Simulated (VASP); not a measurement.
Runs of VASP 6.6.1 on PdS2. The structure is that of space group Fm-3m (No. 225), or close to it. The cells are those of the table. 

```csv
level,cell,cutoff (eV),gap on the mesh (eV),pressure (GPa)
PBE,"a = 4.181 Å, angles 60.0°, 3 atoms",500,none,(b)
PBE,"a = 4.266 Å, angles 60.0°, 3 atoms",500,none,-3.2
r2SCAN,"a = 4.126 Å, angles 60.0°, 3 atoms",550,none,8.2
PBE,"a = 4.138 Å, angles 60.0°, 3 atoms",500,none,7.5
r2SCAN,"a = 4.169 Å, angles 60.0°, 3 atoms",550,none,(a)
```

Alike in all rows: task single point; potentials or basis VASP PAW PBE potentials, release 64 (Pd, S); no spin polarisation; k mesh 6 × 6 × 6; smearing fermi-dirac 0.02 eV.

Question: Estimate the missing entries.

Answer: (a) 3.7; (b) 3.3.

Caveats: the structure was generated, so it needn't be the stable form of PdS2; the cell stands under pressure (at least some runs); the PAW data sets were made with another functional, which shifts forces and pressure a little (at least some runs); the cell stands under tension (at least some runs).

A k mesh can miss the band edges, and the runs leave out spin-orbit coupling on Pd.

A gap of «none» marks levels without a gap at the run's occupations.

Wall time of the runs with 3 atoms in the input: PBE single point (3 runs), 22 to 30 s each; r2SCAN single point (2 runs), 31 to 86 s each. They ran on one MPI rank of Intel Xeon (Emerald Rapids) or Intel Xeon 8481C. Launch command: `mpirun -np 1 vasp_std > vasp.out`. Each time covers all that its run computed. The hosts were shared with other jobs, which can slow a run.
